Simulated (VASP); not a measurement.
Wanted: the native input for a VASP 6.6.1 run.

```yaml
Task: single point
Functional: r2SCANh
Potentials_or_basis: VASP PAW PBE potentials, release 64 (Zn, F, Cl)
Cutoff: 520 eV
k_mesh: 6 × 6 × 1
Occupations: gaussian, width 0.01 eV
Spin: no spin polarisation
Dipole_correction: yes
Grid_for_exact_exchange_PRECFOCK: Normal
Further_INCAR_settings: ALGO = Normal; EDIFF = 1e-06; NBANDS = 20
Share_of_exact_exchange: 0.1
```

ZnClF, a slab with vacuum:

```
Zn F Cl
1.0
     3.35272    0.00000    0.00000
    -1.67636    2.90354    0.00000
     0.00000    0.00000   28.34942
Zn F Cl
1 1 1
Direct
  0.00000 0.00000 0.32354
  0.33333 0.66667 0.35519
  0.66667 0.33333 0.27368
```

The input as run:

POSCAR

```
ZnClF
1.0
    3.3527207072      0.0000000000      0.0000000000
   -1.6763603536      2.9035413042      0.0000000000
    0.0000000000      0.0000000000     28.3494234352
Zn F Cl
1 1 1
Direct
    0.0000000000      0.0000000000      0.3235355701
    0.3333333333      0.6666666667      0.3551859810
    0.6666666667      0.3333333333      0.2736787706
```

INCAR.step1

```
  ALGO = Normal
  DIPOL = 0.5 0.5 0.317
  EDIFF = 1E-5
  ENCUT = 520
  GGA = PE
  IDIPOL = 3
  ISIF = 2
  ISMEAR = 0
  LASPH = True
  LDIPOL = True
  LREAL = False
  LWAVE = True
  NBANDS = 20
  NELM = 80
  PREC = Accurate
  SIGMA = 0.01
```

INCAR.step2

```
  AEXX = 0.1
  ALGO = Normal
  DIPOL = 0.5 0.5 0.317
  EDIFF = 1E-6
  ENCUT = 520
  IDIPOL = 3
  ISIF = 2
  ISMEAR = 0
  ISTART = 1
  LASPH = True
  LCHARG = True
  LDIPOL = True
  LELF = True
  LHFCALC = True
  LMIXTAU = True
  LREAL = False
  LVACPOTAV = True
  LVHAR = True
  LWAVE = False
  METAGGA = R2SCAN
  NBANDS = 20
  NELM = 80
  PREC = Accurate
  PRECFOCK = Normal
  SIGMA = 0.01
```

KPOINTS

```
k-points
0
Gamma
  6 6 1
```

Potentials or basis: VASP PAW PBE potentials, release 64 (Zn, F, Cl).

Command:

```console
$ cat potpaw_PBE.64/Zn/POTCAR potpaw_PBE.64/F/POTCAR potpaw_PBE.64/Cl/POTCAR > POTCAR
$ cp INCAR.step1 INCAR
$ mpirun -np 1 vasp_std > vasp.out
$ cp INCAR.step2 INCAR
$ mpirun -np 1 vasp_std > vasp.out
```

It gave:

```json
{
 "Largest force": "0.036 eV/Å",
 "Band gap on the k mesh": "4.95 eV",
 "Ionisation potential of the upper face": "8.16 eV"
}
```

Caveat: the PAW data sets were made with another functional, which shifts forces and pressure a little.

It took 41 min on 1 thread of Intel Xeon 8259CL (shared host), peak memory 0.53 GiB.
